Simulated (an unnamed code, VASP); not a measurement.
One calculation of FeSi, two programs

File INCAR:

```
PREC     = Accurate       # precision mode
ENCUT    = 520            # plane-wave cutoff, eV
EDIFF    = 1E-6           # SCF threshold, eV
ISMEAR   = 0              # smearing method
SIGMA    = 0.05           # smearing width, eV
LREAL    = False          # projectors in reciprocal space
LASPH    = True           # aspherical terms in the spheres
NELM     = 80             # most SCF steps
ALGO     = Normal         # electronic algorithm
ISIF     = 2              # what is computed and relaxed
LWAVE    = False          # write WAVECAR
LCHARG   = False          # write CHGCAR
GGA      = PE             # functional
IBRION   = 2              # ionic algorithm
NSW      = 60             # ionic steps
EDIFFG   = -0.01          # ionic threshold
```

File KPOINTS:

```
regular mesh
0
Gamma
  8 8 8
```

POSCAR

```
FeSi
1.0
    4.1969079469      0.0000000000      0.0000000000
    0.0000000000      4.1969079469      0.0000000000
    0.0000000000      0.0000000000      4.1969079469
Fe Si
4 4
Direct
    0.1405712693      0.1405712693      0.1405712693
    0.3594287307      0.8594287307      0.6405712693
    0.6405712693      0.3594287307      0.8594287307
    0.8594287307      0.6405712693      0.3594287307
    0.8427911600      0.8427911600      0.8427911600
    0.6572088400      0.1572088400      0.3427911600
    0.3427911600      0.6572088400      0.1572088400
    0.1572088400      0.3427911600      0.6572088400
```

Input for the unnamed code:

```yaml
crystal:
  lattice:
    - [4.1969079469, 0.0, 0.0]
    - [0.0, 4.1969079469, 0.0]
    - [0.0, 0.0, 4.1969079469]
  atoms:
    - { symbol: Fe, position: [0.1405712693, 0.1405712693, 0.1405712693] }
    - { symbol: Fe, position: [0.3594287307, 0.8594287307, 0.6405712693] }
    - { symbol: Fe, position: [0.6405712693, 0.3594287307, 0.8594287307] }
    - { symbol: Fe, position: [0.8594287307, 0.6405712693, 0.3594287307] }
    - { symbol: Si, position: [0.84279116, 0.84279116, 0.84279116] }
    - { symbol: Si, position: [0.65720884, 0.15720884, 0.34279116] }
    - { symbol: Si, position: [0.34279116, 0.65720884, 0.15720884] }
    - { symbol: Si, position: [0.15720884, 0.34279116, 0.65720884] }
basis:
  ecutwfc: 420
  ecutrho_ratio: 4
kpoints:
  mp_grid: { grid: [8, 8, 8] }
hamiltonian:
  xc: pbe
scf:
  occupations: { method: gaussian, width: 0.05 }
output:
  forces: true
  stress: true
  eigenvalues: true
relax:
  f_tol: 0.01
  max_steps: 40
```

Alike in both runs: task relaxation of the atoms; functional PBE; k mesh 8 × 8 × 8; occupations gaussian, width 0.05 eV; no spin polarisation.

|  | VASP | unnamed code |
| --- | --- | --- |
| version | VASP 6.6.1 | unnamed code |
| potentials or method | VASP PAW PBE potentials, release 64 (Fe, Si) | scalar-relativistic, plane waves, PAW |
| plane-wave cutoff (eV) | 520 | 420 |
| valence electrons in the cell | 48 | 80 |

The unnamed code gave:

```
gap on the k mesh at the Fermi level, each at its own relaxed structure (eV) : 0.16
```

Which values does VASP return?

gap on the k mesh at the Fermi level, each at its own relaxed structure (eV): 0.15.

VASP's potentials hold 48 valence electrons a cell and the unnamed code's 80, so a difference there can come from the potentials and not from the codes. The unnamed code's warnings: stress scf threshold loose.

Cost of the runs:

- unnamed code: 34 s of wall time on 2 threads of an Arm Neoverse V1, started by `dft run input.yaml --threads 2 --pin off --max-ram 5120MiB --backend cpu --events-out ev --progress --plain --runs-dir out`.

Each time is that of a single run on a shared host, so it is rough. The unnamed code's time covers its whole relaxation, of 4 steps. The unnamed code was a development build.
